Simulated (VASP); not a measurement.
# Al in VASP: single point with PBE

Aim: the single point of Al with PBE.

Program: VASP 6.6.1. These are calculated values, not measurements. Logs are shortened: lines on timing, memory, paths and dates and some standing lists are left out, and cuts for length are marked.

## 1. The cell of the first run

The cell holds a slab with vacuum, 4 atoms: a = 3.003 Å, b = 3.003 Å, c = 27.177 Å, α = 90.00°, β = 90.00°, γ = 120.00°.

## 2. Single point, PBE

Contents of INCAR:

```
PREC = Accurate
ENCUT = 400
EDIFF = 1E-6
ISMEAR = 1
SIGMA = 0.1
LREAL = F
LASPH = T
NELM = 120
ALGO = Normal
ISIF = 2
LWAVE = F
LCHARG = F
LDIPOL = T
IDIPOL = 3
DIPOL = 0.5 0.5 0.649
GGA = PE
NBANDS = 14
GGA_COMPAT = F
NELMDL = -8
```

Contents of KPOINTS:

```
Automatic mesh
0
Gamma
  15 15 1
```

Contents of POSCAR:

```
Al
1.0
    3.0028735734      0.0000000291      0.0000000000
   -1.5014368119      2.6005647843      0.0000000000
    0.0000000000      0.0000000000     27.1770683459
Al
4
Direct
    0.6666666667      0.3333333333      0.5261801144
    0.3333333333      0.6666666667      0.6091004854
    1.0000000000      0.0000000000      0.6899804200
    0.6666666667      0.3333333333      0.7723602022
```

Potentials or basis: VASP PAW PBE potentials, release 64 (Al).

Started as:

```
cat potpaw_PBE.64/Al/POTCAR > POTCAR
mpirun -np 1 vasp_std > vasp.out
```

OUTCAR:

```text
PREC = Accurate
   ENCUT = 400
   EDIFF = 1E-6
   ISMEAR = 1
   LREAL = F
   LASPH = T
   NELM = 120
   ISIF = 2
   GGA = PE
   NELMDL = -8

 ion  position               nearest neighbor table
   1  0.667  0.333  0.526-   2 2.84   2 2.84   2 2.84
   2  0.333  0.667  0.609-   3 2.80   3 2.80   3 2.80   1 2.84   1 2.84   1 2.84
   3  0.000  0.000  0.690-   2 2.80   2 2.80   2 2.80   4 2.83   4 2.83   4 2.83
   4  0.667  0.333  0.772-   3 2.83   3 2.83   3 2.83

  LATTYP: Found a hexagonal cell.
 ALAT       =     3.0028735734
 C/A-ratio  =     9.0503538300

  Lattice vectors:

 A1 = (   3.0028735734,   0.0000000291,   0.0000000000)
 A2 = (  -1.5014368119,   2.6005647843,   0.0000000000)
 A3 = (   0.0000000000,   0.0000000000,  27.1770683459)

Analysis of symmetry for initial positions (statically):
=====================================================================
 Subroutine PRICEL returns:
 Original cell was already a primitive cell.

 Routine SETGRP: Setting up the symmetry group for a
 hexagonal supercell.

 Subroutine GETGRP returns: Found  6 space group operations
 (whereof  6 operations were pure point group operations)
 out of a pool of 24 trial point group operations.

The static configuration has the point symmetry C_3v.

Analysis of symmetry for dynamics (positions and initial velocities):
=====================================================================
 Subroutine PRICEL returns:
 Original cell was already a primitive cell.

 Routine SETGRP: Setting up the symmetry group for a
 hexagonal supercell.

 Subroutine GETGRP returns: Found  6 space group operations
 (whereof  6 operations were pure point group operations)
 out of a pool of 24 trial point group operations.

The dynamic configuration has the point symmetry C_3v.

 Subroutine INISYM returns: Found  6 space group operations
 (whereof  6 operations are pure point group operations),
 and found     1 'primitive' translations

----------------------------------------------------------------------------------------

                                     Primitive cell

  volume of cell :     212.2303

  direct lattice vectors                    reciprocal lattice vectors
     3.002873573  0.000000029  0.000000000     0.333014351  0.192265930  0.000000000
    -1.501436812  2.600564784  0.000000000    -0.000000004  0.384531853  0.000000000
     0.000000000  0.000000000 27.177068346     0.000000000  0.000000000  0.036795727

  length of vectors
     3.002873573  3.002873573 27.177068346     0.384531853  0.384531853  0.036795727

  position of ions in fractional coordinates (direct lattice)
     0.666666667  0.333333333  0.526180114
     0.333333333  0.666666667  0.609100485
     0.000000000  0.000000000  0.689980420
     0.666666667  0.333333333  0.772360202

  ion indices of the primitive-cell ions
   primitive index   ion index
                 1           1
                 2           2
                 3           3
                 4           4

----------------------------------------------------------------------------------------

 KPOINTS: Automatic mesh

Automatic generation of k-mesh.
 Grid dimensions read from file:
 generate k-points for:   15   15    1

 Generating k-lattice:

  Cartesian coordinates                     Fractional coordinates (reciprocal lattice)
     0.022200957  0.012817729  0.000000000     0.066666667 -0.000000000  0.000000000
    -0.000000000  0.025635457  0.000000000     0.000000000  0.066666667  0.000000000
     0.000000000  0.000000000  0.036795727     0.000000000  0.000000000  1.000000000

  Length of vectors
     0.025635457  0.025635457  0.036795727

  Shift w.r.t. Gamma in fractional coordinates (k-lattice)
     0.000000000  0.000000000  0.000000000

 Subroutine IBZKPT returns following result:
 ===========================================

 Found     27 irreducible k-points:

 Following reciprocal coordinates:
            Coordinates               Weight
  0.000000  0.000000  0.000000      1.000000
  0.066667  0.000000  0.000000      6.000000
  0.133333  0.000000  0.000000      6.000000
  0.200000  0.000000  0.000000      6.000000
  0.266667  0.000000  0.000000      6.000000
  0.333333  0.000000  0.000000      6.000000
[... 16 lines left out ...]
  0.333333  0.200000  0.000000     12.000000
  0.400000  0.200000  0.000000      6.000000
 [... further k-points ...]
   k-points           NKPTS =     27   k-points in BZ     NKDIM =     27   number of bands    NBANDS=     14
   number of dos      NEDOS =    301   number of ions     NIONS =      4
   total plane-waves  NPLWV =  72000
   dimension x,y,z NGX =    20 NGY =   20 NGZ =  180
   dimension x,y,z NGXF=    40 NGYF=   40 NGZF=  360
   ions per type =               4
   NGX,Y,Z   is equivalent  to a cutoff of  11.07, 11.07, 11.01 a.u.
   NGXF,Y,Z  is equivalent  to a cutoff of  22.14, 22.14, 22.02 a.u.
 SYSTEM =  unknown system
   PREC   = accura    normal or accurate (medium, high low for compatibility)
   ISTART =      0    job   : 0-new  1-cont  2-samecut
   ICHARG =      2    charge: 1-file 2-atom 10-const
   ISPIN  =      1    spin polarized calculation?
   LNONCOLLINEAR =      F non collinear calculations
   LSORBIT =      F    spin-orbit coupling
   LASPH  =      T    aspherical Exc in radial PAW
   ENCUT  =  400.0 eV  29.40 Ry    5.42 a.u.   4.90  4.90 44.32*2*pi/ulx,y,z
   NELM   =    120;   NELMIN=  2; NELMDL= -8     # of ELM steps
   EDIFF  = 0.1E-05   stopping-criterion for ELM
   LREAL  =      F    real-space projection
   EDIFFG = 0.1E-04   stopping-criterion for IOM
   NSW    =      0    number of steps for IOM
   IBRION =     -1    ionic relax: 0-MD 1-quasi-New 2-CG
   NFREE  =      0    steps in history (QN), initial steepest desc. (CG)
   ISIF   =      2    stress and relaxation
   ISYM   =      2    0-nonsym 1-usesym 2-fastsym
   POTIM  = 0.5000    time-step for ionic-motion
   TEBEG  =    0.0;   TEEND  =   0.0 temperature during run
   PSTRESS=    0.0 pullay stress
   NELECT =      12.0000    total number of electrons
   NUPDOWN=      -1.0000    fix difference up-down
   EMIN   =  10.00;   EMAX   =-10.00  energy-range for DOS
   EFERMI =   0.00;   METHOD = LEGACY
   ISMEAR =     1;   SIGMA  =   0.10  broadening in eV -4-tet -1-fermi 0-gaus
   EFERMI_NEDOS =   21; number of points for ismear=-14 and -15
   IALGO  =     38    algorithm
   IMIX   =      4    mixing-type and parameters
     AMIX     =   0.40;   BMIX     =  1.00
     AMIX_MAG =   1.60;   BMIX_MAG =  1.00
  volume/ion in A,a.u.               =      53.06       358.05
  Fermi-wavevector in a.u.,A,eV,Ry     =   0.628347  1.187403  5.371850  0.394820
  Thomas-Fermi vector in A             =   1.690260
   LORBIT       =      0    0 simple, 1 ext, 2 COOP (PROOUT), +10 PAW based schemes
   GGA     = PE    functional components
   LHFCALC =     F    Hartree Fock is set to
   AEXX    =    0.0000 exact exchange contribution
   IVDW    =     0    specifies the selected vdW correction
   LEPSILON=     F    determine dielectric tensor
   LRPA    =     F    only Hartree local field effects (RPA)
 non-spin polarized calculation
 Methfessel and Paxton  Order N= 1 SIGMA  =   0.10
  energy-cutoff  :      400.00
  volume of cell :      212.23
 maximum number of plane-waves:      3915
 NGX is ok and might be reduce to    20

 dipolmoment           0.000000      0.000000     -0.001348 electrons x Angstroem

 number of electron      12.0000000 magnetization

 dipolmoment           0.000000      0.000000      0.000339 electrons x Angstroem

 Free energy of the ion-electron system (eV)
  ---------------------------------------------------
  ext. energy  EPLUGINS =         0.00000000
  ---------------------------------------------------
  free energy    TOTEN  =       -14.01214417 eV

  energy without entropy =      -14.01189719  energy(sigma->0) =      -14.01206184

 E-fermi :  -0.3042     XC(G=0):  -4.0004

 val. band max:       -0.3133279422   @ k =   0.3333   0.2000   0.0000
 cond. band min:      -0.2272196405   @ k =   0.3333   0.3333   0.0000
 fundamental gap:      0.0861083017
 Fermi energy:        -0.3042034488

 k-point     1 :       0.0000    0.0000    0.0000
  band No.  band energies     occupation
      1     -10.6480      2.00000
      2      -9.4464      2.00000
      3      -7.7199      2.00000
      4      -5.2517      2.00000
      5      -2.9354      2.00000
      6       0.1639     -0.00000
      7       2.5122      0.00000
      8       3.5969      0.00000
      9       3.7545      0.00000
     10       4.6736      0.00000
     11       4.7600      0.00000
     12       6.3722      0.00000
     13       6.5261      0.00000
     14       8.6170      0.00000

 k-point     2 :       0.0667    0.0000    0.0000
  band No.  band energies     occupation
      1     -10.5510      2.00000
      2      -9.3500      2.00000
      3      -7.6243      2.00000
      4      -5.1561      2.00000
      5      -2.8447      2.00000
      6       0.2542     -0.00000
      7       2.6030      0.00000
      8       3.6925      0.00000
      9       3.8519      0.00000
     10       4.7681      0.00000
     11       4.8507      0.00000
     12       6.4532      0.00000
     13       6.5964      0.00000
     14       7.2925      0.00000
[... 343 lines left out ...]
      1      -5.9686      2.00000
      2      -4.8009      2.00000
      3      -3.2318      2.00000
      4      -3.0994      2.00000
      5      -1.9954      2.00000
      6      -0.7512      2.00000
      7      -0.3720      1.90364
      8      -0.3133      1.15373
      9       0.8136     -0.00000
     10       1.5735     -0.00000
     11       2.1433      0.00000
     12       2.5757      0.00000
     13       4.3022      0.00000
     14       4.5879      0.00000

 k-point    24 :       0.4000    0.2000    0.0000
  band No.  band energies     occupation
      1      -4.6697      2.00000
      2      -4.6527      2.00000
      3      -3.5753      2.00000
      4      -3.4460      2.00000
      5      -1.9960      2.00000
      6      -1.5837      2.00000
      7      -0.5567      2.00207
      8       0.2585     -0.00000
      9       0.9191     -0.00000
     10       0.9264     -0.00000
     11       2.2770      0.00000
     12       2.7222      0.00000
     13       3.1780      0.00000
     14       4.7009      0.00000

 [... further k-points ...]

------------------------ aborting loop because EDIFF is reached ----------------------------------------

 vacuum level on the upper side and lower side of the slab       (xc-potential included)        -0.003        -0.011

  FORCE on cell =-STRESS in cart. coord.  units (eV):
  Direction    XX          YY          ZZ          XY          YZ          ZX
  --------------------------------------------------------------------------------------
  -------------------------------------------------------------------------------------
  Total       -3.2854045     -3.2854045      0.4450135     -0.0000000      0.0000000     -0.0000000
  in kB      -24.8023077    -24.8023077      3.3595139     -0.0000000      0.0000000     -0.0000000
  external PRESSURE =     -15.4150338 kB  Pullay stress =       0.0000000 kB

 VOLUME and BASIS-vectors are now :
 -----------------------------------------------------------------------------
  energy-cutoff  :      400.00
  volume of cell :      212.23
      direct lattice vectors                 reciprocal lattice vectors
     3.002873573  0.000000029  0.000000000     0.333014351  0.192265930  0.000000000
    -1.501436812  2.600564784  0.000000000    -0.000000004  0.384531853  0.000000000
     0.000000000  0.000000000 27.177068346     0.000000000  0.000000000  0.036795727

 POSITION                                       TOTAL-FORCE (eV/Angst)
 -----------------------------------------------------------------------------------
      1.50144      0.86685     14.30003        -0.000000      0.000000     -0.016277
     -0.00000      1.73371     16.55357        -0.000000      0.000000     -0.110064
      0.00000      0.00000     18.75165         0.000000     -0.000000      0.064933
      1.50144      0.86685     20.99049        -0.000000      0.000000      0.061408
 -----------------------------------------------------------------------------------
    total drift:                               -0.000000      0.000000      0.000061

  FREE ENERGIE OF THE ION-ELECTRON SYSTEM (eV)
  ---------------------------------------------------
  free  energy   TOTEN  =       -14.0121441729 eV

  energy  without entropy=      -14.0118971853  energy(sigma->0) =      -14.01206184

 vacuum level on the upper side and lower side of the slab         3.607         3.620
```

Run time: 2.7 min. Hardware: 1 thread of Intel Xeon 8481C, shared host; peak memory 0.25 GiB.

Results:

| Item | Value |
| --- | --- |
| Free energy | -14.0121 eV |
| Largest force | 0.110 eV/Å |
| Band gap on the k mesh | zero (bands 6 and 7 overlap by 2.13 eV) |

Forces on the atoms (eV/Å):
```
Al   0.000  0.000 -0.016
Al   0.000  0.000 -0.110
Al   0.000  0.000  0.065
Al   0.000  0.000  0.061
```

The gap in the log of VASP goes by the Fermi energy; the results here count the filled bands.